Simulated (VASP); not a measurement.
# Mg3O2 (I4/mcm) in VASP: single point with PBE

Aim: the single point of Mg3O2 with PBE.

Program: VASP 6.6.1. These are calculated values, not measurements. Logs are shortened: lines on timing, memory, paths and dates and some standing lists are left out, and cuts for length are marked.

### 1 The cell of the first run

It takes space group I4/mcm (No. 140, tetragonal). Conventional cell: a = 6.340 Å, b = 6.340 Å, c = 7.461 Å, α = 90.00°, β = 90.00°, γ = 90.00°. Within 2.5 Å of Mg (site symmetry 422) lie 2 O at 1.87 Å. Mg (site symmetry m2m) has 4 O at 2.29 to 2.42 Å and 5 Mg at 2.67 to 3.05 Å within 3.1 Å. O (site symmetry -42m) has 4 Mg at 2.29 Å within 3.0 Å. Within 2.5 Å of O (site symmetry 4/m) lie 6 Mg at 1.87 to 2.42 Å.

The cell was generated, and may not be a known phase.

### 2 Single point, PBE

Contents of INCAR:

```
ALGO = Normal
EDIFF = 1E-6
ENCUT = 600
GGA = PE
GGA_COMPAT = F
ISIF = 2
ISMEAR = 0
LASPH = T
LCHARG = T
LELF = T
LREAL = F
LVHAR = T
LWAVE = F
NBANDS = 29
NELM = 120
PREC = Accurate
SIGMA = 0.2
```

Contents of KPOINTS:

```
k-points
0
Gamma
  4 4 4
```

Contents of POSCAR:

```
Mg3O2
1.0
   -3.1699385205      3.1699385205      3.7303351689
    3.1699385205     -3.1699385205      3.7303351689
    3.1699385205      3.1699385205     -3.7303351689
Mg O
6 4
Direct
    0.2500000000      0.2500000000      0.0000000000
    0.7500000000      0.7500000000      0.0000000000
    0.3509801434      0.8509801434      0.2019602867
    0.6490198566      0.1490198566      0.7980397133
    0.8509801434      0.6490198566      0.5000000000
    0.1490198566      0.3509801434      0.5000000000
    0.7500000000      0.2500000000      0.5000000000
    0.2500000000      0.7500000000      0.5000000000
    0.0000000000      0.0000000000      0.0000000000
    0.5000000000      0.5000000000      0.0000000000
```

Potentials or basis: VASP PAW PBE potentials, release 64 (Mg, O).

The run is started by

```console
$ cat potpaw_PBE.64/Mg/POTCAR potpaw_PBE.64/O/POTCAR > POTCAR
$ mpirun -np 1 vasp_std > vasp.out
```

OUTCAR:

```text
EDIFF = 1E-6
   ENCUT = 600
   GGA = PE
   ISIF = 2
   ISMEAR = 0
   LASPH = T
   LREAL = F
   NELM = 120
   PREC = Accurate

 ion  position               nearest neighbor table
   1  0.250  0.250  0.000-   9 1.87  10 1.87   3 3.05   4 3.05   5 3.05   5 3.05   6 3.05   6 3.05
                             3 3.05   4 3.05
   2  0.750  0.750  0.000-   9 1.87  10 1.87   3 3.05   4 3.05   6 3.05   6 3.05   5 3.05   5 3.05
                             4 3.05   3 3.05
   3  0.351  0.851  0.202-   7 2.29   8 2.29   9 2.42  10 2.42   4 2.67   1 3.05   2 3.05   1 3.05
                             2 3.05   6 3.42   5 3.42   5 3.42   6 3.42
   4  0.649  0.149  0.798-   8 2.29   7 2.29   9 2.42  10 2.42   3 2.67   2 3.05   1 3.05   2 3.05
                             1 3.05   6 3.42   5 3.42   5 3.42   6 3.42
   5  0.851  0.649  0.500-   7 2.29   8 2.29   9 2.42  10 2.42   6 2.67   1 3.05   1 3.05   2 3.05
                             2 3.05   4 3.42   3 3.42   3 3.42   4 3.42
   6  0.149  0.351  0.500-   7 2.29   8 2.29  10 2.42   9 2.42   5 2.67   2 3.05   2 3.05   1 3.05
                             1 3.05   3 3.42   4 3.42   4 3.42   3 3.42
   7  0.750  0.250  0.500-   3 2.29   5 2.29   6 2.29   4 2.29
   8  0.250  0.750  0.500-   4 2.29   5 2.29   6 2.29   3 2.29
   9  0.000  0.000  0.000-   1 1.87   2 1.87   3 2.42   4 2.42   6 2.42   5 2.42
  10  0.500  0.500  0.000-   1 1.87   2 1.87   3 2.42   4 2.42   5 2.42   6 2.42

  LATTYP: Found a body centered tetragonal cell.
 ALAT       =     6.3398770410
 C/A-ratio  =     1.1767847057

  Lattice vectors:

 A1 = (  -3.1699385205,   3.1699385205,   3.7303351689)
 A2 = (   3.1699385205,  -3.1699385205,   3.7303351689)
 A3 = (   3.1699385205,   3.1699385205,  -3.7303351689)

Analysis of symmetry for initial positions (statically):
=====================================================================
 Subroutine PRICEL returns:
 Original cell was already a primitive cell.

 Routine SETGRP: Setting up the symmetry group for a
 body centered tetragonal supercell.

 Subroutine GETGRP returns: Found 16 space group operations
 (whereof  8 operations were pure point group operations)
 out of a pool of 16 trial point group operations.

The static configuration has the point symmetry C_4h.
 The point group associated with its full space group is D_4h.

Analysis of symmetry for dynamics (positions and initial velocities):
=====================================================================
 Subroutine PRICEL returns:
 Original cell was already a primitive cell.

 Routine SETGRP: Setting up the symmetry group for a
 body centered tetragonal supercell.

 Subroutine GETGRP returns: Found 16 space group operations
 (whereof  8 operations were pure point group operations)
 out of a pool of 16 trial point group operations.

The dynamic configuration has the point symmetry C_4h.
 The point group associated with its full space group is D_4h.

 Subroutine INISYM returns: Found 16 space group operations
 (whereof  8 operations are pure point group operations),
 and found     1 'primitive' translations

----------------------------------------------------------------------------------------

                                     Primitive cell

  volume of cell :     149.9372

  direct lattice vectors                    reciprocal lattice vectors
    -3.169938521  3.169938521  3.730335169     0.000000000  0.157731766  0.134036213
     3.169938521 -3.169938521  3.730335169     0.157731766  0.000000000  0.134036213
     3.169938521  3.169938521 -3.730335169     0.157731766  0.157731766  0.000000000

  length of vectors
     5.832016883  5.832016883  5.832016883     0.206990377  0.206990377  0.223066402

  position of ions in fractional coordinates (direct lattice)
     0.250000000  0.250000000  0.000000000
     0.750000000  0.750000000  0.000000000
     0.350980143  0.850980143  0.201960287
     0.649019857  0.149019857  0.798039713
     0.850980143  0.649019857  0.500000000
     0.149019857  0.350980143  0.500000000
     0.750000000  0.250000000  0.500000000
     0.250000000  0.750000000  0.500000000
     0.000000000  0.000000000  0.000000000
     0.500000000  0.500000000  0.000000000

  ion indices of the primitive-cell ions
   primitive index   ion index
                 1           1
                 2           2
                 3           3
                 4           4
                 5           5
                 6           6
                 7           7
                 8           8
                 9           9
                10          10

----------------------------------------------------------------------------------------

 KPOINTS: k-points

Automatic generation of k-mesh.
 Grid dimensions read from file:
 generate k-points for:    4    4    4

 Generating k-lattice:

  Cartesian coordinates                     Fractional coordinates (reciprocal lattice)
     0.000000000  0.039432941  0.033509053     0.250000000  0.000000000  0.000000000
     0.039432941  0.000000000  0.033509053     0.000000000  0.250000000  0.000000000
     0.039432941  0.039432941  0.000000000     0.000000000  0.000000000  0.250000000

  Length of vectors
     0.051747594  0.051747594  0.055766601

  Shift w.r.t. Gamma in fractional coordinates (k-lattice)
     0.000000000  0.000000000  0.000000000

 Subroutine IBZKPT returns following result:
 ===========================================

 Found     13 irreducible k-points:

 Following reciprocal coordinates:
            Coordinates               Weight
  0.000000  0.000000  0.000000      1.000000
  0.250000  0.000000  0.000000      8.000000
  0.500000  0.000000  0.000000      4.000000
  0.250000  0.250000  0.000000      8.000000
  0.500000  0.250000 -0.000000     16.000000
 -0.250000  0.250000  0.000000      4.000000
  0.500000  0.500000  0.000000      2.000000
  0.250000  0.250000  0.250000      2.000000
 -0.250000  0.250000  0.250000      4.000000
  0.500000  0.500000  0.250000      4.000000
 -0.250000  0.500000  0.250000      8.000000
 -0.250000 -0.250000  0.250000      2.000000
  0.500000  0.500000  0.500000      1.000000
   k-points           NKPTS =     13   k-points in BZ     NKDIM =     13   number of bands    NBANDS=     29
   number of dos      NEDOS =    301   number of ions     NIONS =     10
   total plane-waves  NPLWV = 110592
   dimension x,y,z NGX =    48 NGY =   48 NGZ =   48
   dimension x,y,z NGXF=    96 NGYF=   96 NGZF=   96
   ions per type =               6   4
   NGX,Y,Z   is equivalent  to a cutoff of  13.68, 13.68, 13.68 a.u.
   NGXF,Y,Z  is equivalent  to a cutoff of  27.37, 27.37, 27.37 a.u.
 SYSTEM =  unknown system
   PREC   = accura    normal or accurate (medium, high low for compatibility)
   ISTART =      0    job   : 0-new  1-cont  2-samecut
   ICHARG =      2    charge: 1-file 2-atom 10-const
   ISPIN  =      1    spin polarized calculation?
   LNONCOLLINEAR =      F non collinear calculations
   LSORBIT =      F    spin-orbit coupling
   LASPH  =      T    aspherical Exc in radial PAW
   ENCUT  =  600.0 eV  44.10 Ry    6.64 a.u.  11.65 11.65 11.65*2*pi/ulx,y,z
   NELM   =    120;   NELMIN=  2; NELMDL= -5     # of ELM steps
   EDIFF  = 0.1E-05   stopping-criterion for ELM
   LREAL  =      F    real-space projection
   EDIFFG = 0.1E-04   stopping-criterion for IOM
   NSW    =      0    number of steps for IOM
   IBRION =     -1    ionic relax: 0-MD 1-quasi-New 2-CG
   NFREE  =      0    steps in history (QN), initial steepest desc. (CG)
   ISIF   =      2    stress and relaxation
   ISYM   =      2    0-nonsym 1-usesym 2-fastsym
   POTIM  = 0.5000    time-step for ionic-motion
   TEBEG  =    0.0;   TEEND  =   0.0 temperature during run
   PSTRESS=    0.0 pullay stress
   NELECT =      36.0000    total number of electrons
   NUPDOWN=      -1.0000    fix difference up-down
   EMIN   =  10.00;   EMAX   =-10.00  energy-range for DOS
   EFERMI =   0.00;   METHOD = LEGACY
   ISMEAR =     0;   SIGMA  =   0.20  broadening in eV -4-tet -1-fermi 0-gaus
   EFERMI_NEDOS =   21; number of points for ismear=-14 and -15
   IALGO  =     38    algorithm
   IMIX   =      4    mixing-type and parameters
     AMIX     =   0.40;   BMIX     =  1.00
     AMIX_MAG =   1.60;   BMIX_MAG =  1.00
  volume/ion in A,a.u.               =      14.99       101.18
  Fermi-wavevector in a.u.,A,eV,Ry     =   1.017511  1.922817 14.086504  1.035329
  Thomas-Fermi vector in A             =   2.150916
   LORBIT       =      0    0 simple, 1 ext, 2 COOP (PROOUT), +10 PAW based schemes
   GGA     = PE    functional components
   LHFCALC =     F    Hartree Fock is set to
   AEXX    =    0.0000 exact exchange contribution
   IVDW    =     0    specifies the selected vdW correction
   LEPSILON=     F    determine dielectric tensor
   LRPA    =     F    only Hartree local field effects (RPA)
 non-spin polarized calculation
 Gauss-broadening in eV      SIGMA  =   0.20
  energy-cutoff  :      600.00
  volume of cell :      149.94
 maximum number of plane-waves:      5023
 NGX is ok and might be reduce to    48

 number of electron      36.0000013 magnetization

 Free energy of the ion-electron system (eV)
  ---------------------------------------------------
  ext. energy  EPLUGINS =         0.00000000
  ---------------------------------------------------
  free energy    TOTEN  =       -41.47803652 eV

  energy without entropy =      -41.41396507  energy(sigma->0) =      -41.44600079

 E-fermi :   4.4713     XC(G=0):  -9.2679

 val. band max:        4.3829537935   @ k =   0.5000   0.5000   0.5000
 cond. band min:       4.5137570041   @ k =   0.2500   0.2500   0.0000
 fundamental gap:      0.1308032106
 Fermi energy:         4.4713096850

 k-point     1 :       0.0000    0.0000    0.0000
  band No.  band energies     occupation
      1     -15.9054      2.00000
      2     -15.6632      2.00000
      3     -14.1502      2.00000
      4     -14.0302      2.00000
      5      -2.6941      2.00000
      6      -1.9781      2.00000
[... 405 lines left out ...]
     28       9.1087      0.00000
     29       9.8842      0.00000

------------------------ aborting loop because EDIFF is reached ----------------------------------------

  FORCE on cell =-STRESS in cart. coord.  units (eV):
  Direction    XX          YY          ZZ          XY          YZ          ZX
  --------------------------------------------------------------------------------------
  -------------------------------------------------------------------------------------
  Total        0.0478357      0.0478357     -0.7616817      0.0000000     -0.0000000      0.0000000
  in kB        0.5111552      0.5111552     -8.1390665      0.0000000     -0.0000000      0.0000000
  external PRESSURE =      -2.3722520 kB  Pullay stress =       0.0000000 kB

 VOLUME and BASIS-vectors are now :
 -----------------------------------------------------------------------------
  energy-cutoff  :      600.00
  volume of cell :      149.94
      direct lattice vectors                 reciprocal lattice vectors
    -3.169938521  3.169938521  3.730335169     0.000000000  0.157731766  0.134036213
     3.169938521 -3.169938521  3.730335169     0.157731766  0.000000000  0.134036213
     3.169938521  3.169938521 -3.730335169     0.157731766  0.157731766  0.000000000

 POSITION                                       TOTAL-FORCE (eV/Angst)
 -----------------------------------------------------------------------------------
      0.00000      0.00000      1.86517        -0.000000     -0.000000     -0.000000
      0.00000      0.00000      5.59550        -0.000000     -0.000000     -0.000000
      2.22517     -0.94477      3.73034        -0.015252     -0.015252     -0.000000
      0.94477      4.11471     -0.00000         0.015252      0.015252      0.000000
      0.94477      2.22517      3.73034         0.015252     -0.015252      0.000000
      2.22517      0.94477      0.00000        -0.015252      0.015252     -0.000000
      0.00000      3.16994      1.86517        -0.000000     -0.000000     -0.000000
      3.16994      0.00000      1.86517        -0.000000     -0.000000     -0.000000
      0.00000      0.00000      0.00000        -0.000000     -0.000000     -0.000000
      0.00000      0.00000      3.73034        -0.000000     -0.000000     -0.000000
 -----------------------------------------------------------------------------------
    total drift:                                0.000000     -0.000000      0.000000

  FREE ENERGIE OF THE ION-ELECTRON SYSTEM (eV)
  ---------------------------------------------------
  free  energy   TOTEN  =       -41.4780365161 eV

  energy  without entropy=      -41.4139650684  energy(sigma->0) =      -41.44600079
```

It took 67 s on 1 thread of Intel Xeon 8481C, shared host; peak memory 0.33 GiB.

Results:

* Free energy: -41.4780 eV
* Pressure: -0.2 GPa
* Largest force: 0.022 eV/Å
* Band gap on the k mesh: zero (bands 18 and 19 overlap by 0.77 eV)

Forces on the atoms (eV/Å):
```
Mg   0.000  0.000  0.000
Mg   0.000  0.000  0.000
Mg  -0.015 -0.015  0.000
Mg   0.015  0.015  0.000
Mg   0.015 -0.015  0.000
Mg  -0.015  0.015  0.000
O    0.000  0.000  0.000
O    0.000  0.000  0.000
O    0.000  0.000  0.000
O    0.000  0.000  0.000
```

Levels at points of the mesh, in eV from the Fermi level:
| k point | band 14 | band 15 | band 16 | band 17 | band 18 | band 19 | band 20 | band 21 | band 22 | band 23 |
| --- | --- | --- | --- | --- | --- | --- | --- | --- | --- | --- |
| (0.00, 0.00, 0.00) | -4.57 | -4.18 | -4.08 | -4.08 | -0.13 | 1.50 | 1.50 | 1.71 | 1.71 | 1.94 |
| (0.50, 0.00, 0.00) | -4.57 | -4.30 | -4.30 | -1.17 | -1.17 | 0.92 | 0.92 | 2.16 | 2.16 | 2.31 |
| (0.50, 0.50, 0.00) | -4.40 | -4.37 | -4.09 | -0.86 | -0.53 | -0.41 | -0.38 | 1.69 | 1.93 | 2.86 |
| (0.50, 0.50, 0.50) | -4.19 | -4.18 | -4.18 | -0.63 | -0.40 | -0.12 | -0.09 | 1.24 | 1.24 | 2.54 |

Caveat: semilocal functionals underestimate gaps, and a narrow one can read as zero.

The gap in the log of VASP goes by the Fermi energy; the results here count the filled bands.